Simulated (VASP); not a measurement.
**LaBe2: single point with PBE**

Crystal: LaBe2.

```xyz
6
Lattice="-2.2171 3.6387 3.2340 2.2171 -3.6387 3.2340 2.2171 3.6387 -3.2340" Properties=species:S:1:pos:R:3 pbc="T T T"
La    0.0000    1.8193    0.4642
La    2.2171    1.8193    2.7698
Be    0.0000    0.6175    4.2298
Be    2.2171    3.0211   -0.9958
Be    2.2171   -0.6175    0.9958
Be    0.0000    4.2562    2.2383
```

The cell was generated, and may not be a known phase.

```json
{
 "Program": "VASP 6.6.1",
 "Task": "single point",
 "Functional": "PBE",
 "Potentials or basis": "VASP PAW PBE potentials, release 64 (La, Be)",
 "Cutoff": "520 eV",
 "k mesh": "8 × 8 × 8",
 "Occupations": "gaussian, width 0.1 eV",
 "Spin": "no spin polarisation",
 "Dipole correction": "no",
 "Further INCAR settings": "ALGO = Fast; EDIFF = 1e-06; NBANDS = 24"
}
```

```json
{"Pressure": "0.0 GPa", "Largest force": "0.011 eV/Å", "Band gap on the k mesh": "zero (bands 15 and 16 overlap by 2.04 eV)"}
```

Forces in eV/Å, atoms in the order of the input:
```
La   0.000  0.000 -0.011
La   0.000  0.000  0.011
Be   0.000 -0.003  0.001
Be   0.000  0.003 -0.001
Be   0.000  0.003  0.001
Be   0.000 -0.003 -0.001
```

Levels at points of the mesh, in eV from the Fermi level:
```
           k point  band 11  band 12  band 13  band 14  band 15  band 16  band 17  band 18  band 19  band 20
(0.00, 0.00, 0.00)    -2.16    -1.68    -1.57    -1.52    -1.38    -0.51     1.60     2.34     2.35     2.52
(0.50, 0.00, 0.00)    -2.37    -1.56    -1.22    -0.83     0.21     0.42     0.76     0.97     1.19     1.91
(0.00, 0.50, 0.00)    -3.75    -1.16    -0.91    -0.66    -0.01     0.72     0.74     1.21     2.33     2.36
(0.50, 0.50, 0.00)    -2.05    -2.05    -1.29    -1.29    -0.02    -0.02     1.49     1.49     2.15     2.15
(0.50, 0.50, 0.50)    -2.88    -1.42    -1.18    -0.26     1.08     1.11     1.12     1.21     1.68     1.75
```

Run time: 8.4 min on 1 thread of Intel(R) Xeon(R) 6975P-C (Granite Rapids), on a shared host, peak memory 0.43 GiB.

Caveat: spin-orbit coupling is left out, which moves the levels of the heavy elements.
